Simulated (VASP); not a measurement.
# SiO2 (P3_221) in VASP: single point with PBE

Aim: the single point of SiO2 with PBE.

Program: VASP 6.6.1. These are calculated values, not measurements. Logs are shortened: lines on timing, memory, paths and dates and some standing lists are left out, and cuts for length are marked.

## Step 1: The cell of the first run

It takes space group P3_221 (No. 154, trigonal). The conventional cell has a = 4.916 Å, b = 4.916 Å, c = 5.405 Å, α = 90.00°, β = 90.00°, γ = 120.00°. Within 2.1 Å of Si (site symmetry 2) lie 4 O at 1.60 to 1.61 Å. O (site symmetry 1) has 2 Si at 1.60 to 1.61 Å within 2.1 Å.

## Step 2: Single point, PBE

INCAR reads:

```
SYSTEM = SiO2
ALGO     = Normal         ! electronic algorithm
EDIFF    = 1E-6           ! SCF threshold, eV
ENCUT    = 600            ! plane-wave cutoff, eV
GGA      = PE             ! functional
GGA_COMPAT= .FALSE.      
ISIF     = 2              ! what is computed and relaxed
ISMEAR   = -1             ! smearing method
LASPH    = .TRUE.         ! aspherical terms in the spheres
LCHARG   = .FALSE.        ! write CHGCAR
LREAL    = Auto         
LWAVE    = .FALSE.        ! write WAVECAR
NBANDS   = 234            ! bands
NELM     = 120            ! most SCF steps
PREC     = Accurate       ! precision mode
SIGMA    = 0.1            ! smearing width, eV
```

KPOINTS reads:

```
k-points
0
G
  1 1 1
  0 0 0
```

POSCAR reads:

```
SiO2
1.0
    9.8320000000      0.0000000000      0.0000000000
   -4.9160000000      8.5147617700      0.0000000000
    0.0000000000      0.0000000000     10.8100000000
Si O
24 48
Direct
    0.2348500000      0.0000000000      0.3333333330
    0.0000000000      0.2348500000      0.1666666670
    0.2651500000      0.2651500000      0.0000000000
    0.2348500000      0.0000000000      0.8333333330
    0.0000000000      0.2348500000      0.6666666670
    0.2651500000      0.2651500000      0.5000000000
    0.2348500000      0.5000000000      0.3333333330
    0.0000000000      0.7348500000      0.1666666670
    0.2651500000      0.7651500000      0.0000000000
    0.2348500000      0.5000000000      0.8333333330
    0.0000000000      0.7348500000      0.6666666670
    0.2651500000      0.7651500000      0.5000000000
    0.7348500000      0.0000000000      0.3333333330
    0.5000000000      0.2348500000      0.1666666670
    0.7651500000      0.2651500000      0.0000000000
    0.7348500000      0.0000000000      0.8333333330
    0.5000000000      0.2348500000      0.6666666670
    0.7651500000      0.2651500000      0.5000000000
    0.7348500000      0.5000000000      0.3333333330
    0.5000000000      0.7348500000      0.1666666670
    0.7651500000      0.7651500000      0.0000000000
    0.7348500000      0.5000000000      0.8333333330
    0.5000000000      0.7348500000      0.6666666670
    0.7651500000      0.7651500000      0.5000000000
    0.2067500000      0.1334500000      0.3929000000
    0.3665500000      0.0733000000      0.2262333330
    0.4267000000      0.2932500000      0.0595666670
    0.1334500000      0.2067500000      0.1071000000
    0.0733000000      0.3665500000      0.2737666670
    0.2932500000      0.4267000000      0.4404333330
    0.2067500000      0.1334500000      0.8929000000
    0.3665500000      0.0733000000      0.7262333330
    0.4267000000      0.2932500000      0.5595666670
    0.1334500000      0.2067500000      0.6071000000
    0.0733000000      0.3665500000      0.7737666670
    0.2932500000      0.4267000000      0.9404333330
    0.2067500000      0.6334500000      0.3929000000
    0.3665500000      0.5733000000      0.2262333330
    0.4267000000      0.7932500000      0.0595666670
    0.1334500000      0.7067500000      0.1071000000
    0.0733000000      0.8665500000      0.2737666670
    0.2932500000      0.9267000000      0.4404333330
    0.2067500000      0.6334500000      0.8929000000
    0.3665500000      0.5733000000      0.7262333330
    0.4267000000      0.7932500000      0.5595666670
    0.1334500000      0.7067500000      0.6071000000
    0.0733000000      0.8665500000      0.7737666670
    0.2932500000      0.9267000000      0.9404333330
    0.7067500000      0.1334500000      0.3929000000
    0.8665500000      0.0733000000      0.2262333330
    0.9267000000      0.2932500000      0.0595666670
    0.6334500000      0.2067500000      0.1071000000
    0.5733000000      0.3665500000      0.2737666670
    0.7932500000      0.4267000000      0.4404333330
    0.7067500000      0.1334500000      0.8929000000
    0.8665500000      0.0733000000      0.7262333330
    0.9267000000      0.2932500000      0.5595666670
    0.6334500000      0.2067500000      0.6071000000
    0.5733000000      0.3665500000      0.7737666670
    0.7932500000      0.4267000000      0.9404333330
    0.7067500000      0.6334500000      0.3929000000
    0.8665500000      0.5733000000      0.2262333330
    0.9267000000      0.7932500000      0.0595666670
    0.6334500000      0.7067500000      0.1071000000
    0.5733000000      0.8665500000      0.2737666670
    0.7932500000      0.9267000000      0.4404333330
    0.7067500000      0.6334500000      0.8929000000
    0.8665500000      0.5733000000      0.7262333330
    0.9267000000      0.7932500000      0.5595666670
    0.6334500000      0.7067500000      0.6071000000
    0.5733000000      0.8665500000      0.7737666670
    0.7932500000      0.9267000000      0.9404333330
```

Potentials or basis: VASP PAW PBE potentials, release 64 (Si, O).

Run with:

```console
$ cat potpaw_PBE.64/Si/POTCAR potpaw_PBE.64/O/POTCAR > POTCAR
$ mpirun -np 1 vasp_gam > vasp.out
```

OUTCAR:

```text
SYSTEM = SiO2
   EDIFF = 1E-6
   ENCUT = 600
   GGA = PE
   ISIF = 2
   ISMEAR = -1
   LASPH = .TRUE.
   LREAL = Auto
   NELM = 120
   PREC = Accurate

 ion  position               nearest neighbor table
   1  0.235  0.000  0.333-  41 1.60  25 1.60  26 1.61  42 1.61   8 3.06  14 3.06   6 3.06  12 3.06

   2  0.000  0.235  0.167-  50 1.60  28 1.60  29 1.61  51 1.61   7 3.06  13 3.06   3 3.06  15 3.06

   3  0.265  0.265  0.000-  36 1.60  27 1.60  31 1.61  28 1.61   4 3.06  10 3.06   2 3.06  14 3.06
[... 98 lines left out ...]
 A1 = (   9.8320000000,   0.0000000000,   0.0000000000)
 A2 = (  -4.9160000000,   8.5147617700,   0.0000000000)
 A3 = (   0.0000000000,   0.0000000000,  10.8100000000)

Analysis of symmetry for initial positions (statically):
=====================================================================
 Subroutine PRICEL returns following result:

  LATTYP: Found a hexagonal cell.
 ALAT       =     4.9160000000
 C/A-ratio  =     1.0994711147

  Lattice vectors:

 A1 = (   4.9160000000,   0.0000000000,   0.0000000000)
 A2 = (  -2.4580000000,   4.2573808850,   0.0000000000)
 A3 = (   0.0000000000,   0.0000000000,   5.4050000000)

   8 primitive cells build up your supercell.

 Routine SETGRP: Setting up the symmetry group for a
 hexagonal supercell.

 Subroutine GETGRP returns: Found  6 space group operations
 (whereof  2 operations were pure point group operations)
 out of a pool of 24 trial point group operations.

The static configuration has the point symmetry C_2 .
 The point group associated with its full space group is D_3 .

Analysis of symmetry for dynamics (positions and initial velocities):
=====================================================================
 Subroutine PRICEL returns following result:

  LATTYP: Found a hexagonal cell.
 ALAT       =     4.9160000000
 C/A-ratio  =     1.0994711147

  Lattice vectors:

 A1 = (   4.9160000000,   0.0000000000,   0.0000000000)
 A2 = (  -2.4580000000,   4.2573808850,   0.0000000000)
 A3 = (   0.0000000000,   0.0000000000,   5.4050000000)

   8 primitive cells build up your supercell.

 Routine SETGRP: Setting up the symmetry group for a
 hexagonal supercell.

 Subroutine GETGRP returns: Found  6 space group operations
 (whereof  2 operations were pure point group operations)
 out of a pool of 24 trial point group operations.

The dynamic configuration has the point symmetry C_2 .
 The point group associated with its full space group is D_3 .

 Subroutine INISYM returns: Found  6 space group operations
 (whereof  2 operations are pure point group operations),
 and found     8 'primitive' translations

----------------------------------------------------------------------------------------

                                     Primitive cell

  volume of cell :     113.1228

  direct lattice vectors                    reciprocal lattice vectors
     4.916000000  0.000000000  0.000000000     0.203417413  0.117443098  0.000000000
    -2.458000000  4.257380885  0.000000000     0.000000000  0.234886196  0.000000000
     0.000000000  0.000000000  5.405000000     0.000000000  0.000000000  0.185013876

  length of vectors
     4.916000000  4.916000000  5.405000000     0.234886196  0.234886196  0.185013876

  position of ions in fractional coordinates (direct lattice)
     0.469700000  0.000000000  0.666666666
     1.000000000  0.469700000  0.333333334
     0.530300000  0.530300000  1.000000000
     0.413500000  0.266900000  0.785800000
     0.733100000  0.146600000  0.452466666
     0.853400000  0.586500000  0.119133334
     0.266900000  0.413500000  0.214200000
     0.146600000  0.733100000  0.547533334
[... 27 lines left out ...]
     0.000000000  0.000000000  0.092506938     0.000000000  0.000000000  1.000000000

  Length of vectors
     0.117443098  0.117443098  0.092506938

  Shift w.r.t. Gamma in fractional coordinates (k-lattice)
     0.000000000  0.000000000  0.000000000

 Subroutine IBZKPT returns following result:
 ===========================================

 Found      1 irreducible k-points:

 Following reciprocal coordinates:
            Coordinates               Weight
  0.000000  0.000000  0.000000      1.000000
   k-points           NKPTS =      1   k-points in BZ     NKDIM =      1   number of bands    NBANDS=    234
   number of dos      NEDOS =    301   number of ions     NIONS =     72
   total plane-waves  NPLWV = 576000
   dimension x,y,z NGX =    80 NGY =   80 NGZ =   90
   dimension x,y,z NGXF=   160 NGYF=  160 NGZF=  180
   ions per type =              24  48
   NGX,Y,Z   is equivalent  to a cutoff of  13.53, 13.53, 13.84 a.u.
   NGXF,Y,Z  is equivalent  to a cutoff of  27.05, 27.05, 27.68 a.u.
 SYSTEM =  SiO2
   PREC   = accura    normal or accurate (medium, high low for compatibility)
   ISTART =      0    job   : 0-new  1-cont  2-samecut
   ICHARG =      2    charge: 1-file 2-atom 10-const
   ISPIN  =      1    spin polarized calculation?
   LNONCOLLINEAR =      F non collinear calculations
   LSORBIT =      F    spin-orbit coupling
   LASPH  =      T    aspherical Exc in radial PAW
   ENCUT  =  600.0 eV  44.10 Ry    6.64 a.u.  19.64 19.64 21.59*2*pi/ulx,y,z
   NELM   =    120;   NELMIN=  2; NELMDL= -5     # of ELM steps
   EDIFF  = 0.1E-05   stopping-criterion for ELM
   LREAL  =      T    real-space projection
   EDIFFG = 0.1E-04   stopping-criterion for IOM
   NSW    =      0    number of steps for IOM
   IBRION =     -1    ionic relax: 0-MD 1-quasi-New 2-CG
   NFREE  =      0    steps in history (QN), initial steepest desc. (CG)
   ISIF   =      2    stress and relaxation
   ISYM   =      2    0-nonsym 1-usesym 2-fastsym
   POTIM  = 0.5000    time-step for ionic-motion
   TEBEG  =    0.0;   TEEND  =   0.0 temperature during run
   PSTRESS=    0.0 pullay stress
   NELECT =     384.0000    total number of electrons
   NUPDOWN=      -1.0000    fix difference up-down
   EMIN   =  10.00;   EMAX   =-10.00  energy-range for DOS
   EFERMI =   0.00;   METHOD = LEGACY
   ISMEAR =    -1;   SIGMA  =   0.10  broadening in eV -4-tet -1-fermi 0-gaus
   EFERMI_NEDOS =   21; number of points for ismear=-14 and -15
   IALGO  =     38    algorithm
   IMIX   =      4    mixing-type and parameters
     AMIX     =   0.40;   BMIX     =  1.00
     AMIX_MAG =   1.60;   BMIX_MAG =  1.00
  volume/ion in A,a.u.               =      12.57        84.82
  Fermi-wavevector in a.u.,A,eV,Ry     =   1.230189  2.324720 20.590585  1.513365
  Thomas-Fermi vector in A             =   2.365047
   LORBIT       =      0    0 simple, 1 ext, 2 COOP (PROOUT), +10 PAW based schemes
   GGA     = PE    functional components
   LHFCALC =     F    Hartree Fock is set to
   AEXX    =    0.0000 exact exchange contribution
   IVDW    =     0    specifies the selected vdW correction
   LEPSILON=     F    determine dielectric tensor
   LRPA    =     F    only Hartree local field effects (RPA)
 non-spin polarized calculation
  energy-cutoff  :      600.00
  volume of cell :      904.98
 maximum number of plane-waves:     15100
 NGX is ok and might be reduce to    80
   NGX = 39   NGY = 39   NGZ = 43

 number of electron     383.9999988 magnetization

 Free energy of the ion-electron system (eV)
  ---------------------------------------------------
  ext. energy  EPLUGINS =         0.00000000
  ---------------------------------------------------
  free energy    TOTEN  =      -568.36447378 eV

  energy without entropy =     -568.36447378  energy(sigma->0) =     -568.36447378

 E-fermi :   3.5986     XC(G=0):  -9.2020

 val. band max:        1.0564287908   @ k =   0.0000   0.0000   0.0000
 cond. band min:       7.0963589432   @ k =   0.0000   0.0000   0.0000
 fundamental gap:      6.0399301524
 Fermi energy:         3.5985815242

 k-point     1 :       0.0000    0.0000    0.0000
  band No.  band energies     occupation
      1     -18.3574      2.00000
      2     -17.8903      2.00000
      3     -17.8903      2.00000
      4     -17.8674      2.00000
      5     -17.8674      2.00000
      6     -17.8674      2.00000
[... 196 lines left out ...]
    203      10.1019      0.00000
    204      10.1019      0.00000
 [bands above 204 left out]

------------------------ aborting loop because EDIFF is reached ----------------------------------------

  FORCE on cell =-STRESS in cart. coord.  units (eV):
  Direction    XX          YY          ZZ          XY          YZ          ZX
  --------------------------------------------------------------------------------------
  -------------------------------------------------------------------------------------
  Total       40.9635208     40.9635208     39.3186621      0.0000000     -0.0000000      0.0000000
  in kB       72.5216697     72.5216697     69.6096177      0.0000000     -0.0000000      0.0000000
  external PRESSURE =      71.5509857 kB  Pullay stress =       0.0000000 kB

 VOLUME and BASIS-vectors are now :
 -----------------------------------------------------------------------------
  energy-cutoff  :      600.00
  volume of cell :      904.98
      direct lattice vectors                 reciprocal lattice vectors
     9.832000000  0.000000000  0.000000000     0.101708706  0.058721549  0.000000000
    -4.916000000  8.514761770  0.000000000     0.000000000  0.117443098  0.000000000
     0.000000000  0.000000000 10.810000000     0.000000000  0.000000000  0.092506938

 POSITION                                       TOTAL-FORCE (eV/Angst)
 -----------------------------------------------------------------------------------
      2.30905      0.00000      3.60333         0.146918      0.000000      0.000000
     -1.15452      1.99969      1.80167        -0.073459      0.127235      0.000000
      1.30348      2.25769      0.00000        -0.073459     -0.127235      0.000000
      2.30905      0.00000      9.00833         0.146918      0.000000      0.000000
     -1.15452      1.99969      7.20667        -0.073459      0.127235      0.000000
      1.30348      2.25769      5.40500        -0.073459     -0.127235      0.000000
[... 64 lines left out ...]
      1.37673      7.37847      8.36442        -0.372801     -0.094888      0.087658
      3.24358      7.89063     10.16608         0.104225      0.370299      0.087658
 -----------------------------------------------------------------------------------
    total drift:                                0.000028      0.000029      0.000002

  FREE ENERGIE OF THE ION-ELECTRON SYSTEM (eV)
  ---------------------------------------------------
  free  energy   TOTEN  =      -568.3644737845 eV

  energy  without entropy=     -568.3644737843  energy(sigma->0) =     -568.36447378
```

It took 11 min on 1 thread of Oxide Virtual Turin-like, shared host; peak memory 0.98 GiB.

Results:

- Free energy: -568.3645 eV
- Pressure: 7.2 GPa
- Largest force: 0.395 eV/Å
- Band gap on the k mesh: 6.04 eV

Forces in eV/Å, atoms in the order of the input:
```
Si   0.147  0.000  0.000
Si  -0.073  0.127  0.000
Si  -0.073 -0.127  0.000
Si   0.147  0.000  0.000
Si  -0.073  0.127  0.000
Si  -0.073 -0.127  0.000
Si   0.147  0.000  0.000
Si  -0.073  0.127  0.000
Si  -0.073 -0.127  0.000
Si   0.147  0.000  0.000
Si  -0.073  0.127  0.000
Si  -0.073 -0.127  0.000
Si   0.147  0.000  0.000
Si  -0.073  0.127  0.000
Si  -0.073 -0.127  0.000
Si   0.147  0.000  0.000
Si  -0.073  0.127  0.000
Si  -0.073 -0.127  0.000
Si   0.147  0.000  0.000
Si  -0.073  0.127  0.000
Si  -0.073 -0.127  0.000
Si   0.147  0.000  0.000
Si  -0.073  0.127  0.000
Si  -0.073 -0.127  0.000
O   -0.373  0.095 -0.088
O    0.104 -0.370 -0.088
O    0.269  0.275 -0.088
O    0.269 -0.275  0.088
O   -0.373 -0.095  0.088
O    0.104  0.370  0.088
O   -0.373  0.095 -0.088
O    0.104 -0.370 -0.088
O    0.269  0.275 -0.088
O    0.269 -0.275  0.088
O   -0.373 -0.095  0.088
O    0.104  0.370  0.088
O   -0.373  0.095 -0.088
O    0.104 -0.370 -0.088
O    0.269  0.275 -0.088
O    0.269 -0.275  0.088
O   -0.373 -0.095  0.088
O    0.104  0.370  0.088
O   -0.373  0.095 -0.088
O    0.104 -0.370 -0.088
O    0.269  0.275 -0.088
O    0.269 -0.275  0.088
O   -0.373 -0.095  0.088
O    0.104  0.370  0.088
O   -0.373  0.095 -0.088
O    0.104 -0.370 -0.088
O    0.269  0.275 -0.088
O    0.269 -0.275  0.088
O   -0.373 -0.095  0.088
O    0.104  0.370  0.088
O   -0.373  0.095 -0.088
O    0.104 -0.370 -0.088
O    0.269  0.275 -0.088
O    0.269 -0.275  0.088
O   -0.373 -0.095  0.088
O    0.104  0.370  0.088
O   -0.373  0.095 -0.088
O    0.104 -0.370 -0.088
O    0.269  0.275 -0.088
O    0.269 -0.275  0.088
O   -0.373 -0.095  0.088
O    0.104  0.370  0.088
O   -0.373  0.095 -0.088
O    0.104 -0.370 -0.088
O    0.269  0.275 -0.088
O    0.269 -0.275  0.088
O   -0.373 -0.095  0.088
O    0.104  0.370  0.088
```

Stress tensor (GPa, compression positive):
```
7.25 0.00 0.00
0.00 7.25 0.00
0.00 0.00 6.96
```

Levels at points of the mesh, in eV from the valence-band top:
| k point | band 188 | band 189 | band 190 | band 191 | band 192 | band 193 | band 194 | band 195 | band 196 | band 197 |
| --- | --- | --- | --- | --- | --- | --- | --- | --- | --- | --- |
| (0.00, 0.00, 0.00) | -0.16 | -0.05 | 0.00 | 0.00 | 0.00 | 6.04 | 7.99 | 7.99 | 8.30 | 8.30 |

Caveat: the k points lie up to 0.74 Å⁻¹ apart. A k mesh can miss the band edges.
